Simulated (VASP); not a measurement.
# Cu: electric field gradients with PBEsol

Crystal: Cu.

```
Cu
1.0
     0.00000    1.78943    1.80750
     1.78943    0.00000    1.80750
     1.78943    1.78943    0.00000
Cu
1
Cartesian
  0.0000 0.0000 0.0000
```

This cell differs from its parent crystal: equal xx and yy strain of -1 %.

| Item | Value |
| --- | --- |
| Program | VASP 6.6.1 |
| Task | electric field gradients |
| Functional | PBEsol |
| Potentials or basis | VASP PAW PBE potentials, release 64 (Cu) |
| Cutoff | 520 eV |
| k mesh | 17 × 17 × 17 |
| Occupations | fermi-dirac, width 0.03 eV |
| Spin | no spin polarisation |
| Dipole correction | no |
| Further INCAR settings | ALGO = Normal; EDIFF = 1e-08; NBANDS = 12 |

```
Pressure                                : -3.2 GPa
Band gap on the k mesh                  : zero (an odd number of electrons rules out a gap without spin polarisation)
Largest electric field gradient by atom : Cu +0.6 V/Å²
```

Stress tensor (GPa, compression positive):
```
-2.92  0.00  0.00
 0.00 -2.92  0.00
 0.00  0.00 -3.62
```

Levels at points of the mesh, in eV from the Fermi level:
```tsv
k point	band 3	band 4	band 5	band 6	band 7	band 8	band 9	band 10
(0.00, 0.00, 0.00)	-3.15	-3.15	-2.34	-2.29	22.67	25.41	25.46	25.46
```

Electric field gradients, principal values (V/Å²):
```csv
atom,least,middle,greatest (by size)
1 Cu,-0.311,-0.317,0.627
```

It took 61 s on 1 thread of Intel(R) Xeon(R) Processor (Emerald Rapids), with other jobs on the host, peak memory 0.17 GiB.

Caveat: the cell differs from its parent crystal (equal xx and yy strain of -1 %); the cell stands under tension; without QUAD_EFG the Cq values of the log hold for a quadrupole moment of 1 mb, not for the nuclei; the PAW data sets were made with another functional, which shifts forces and pressure a little.
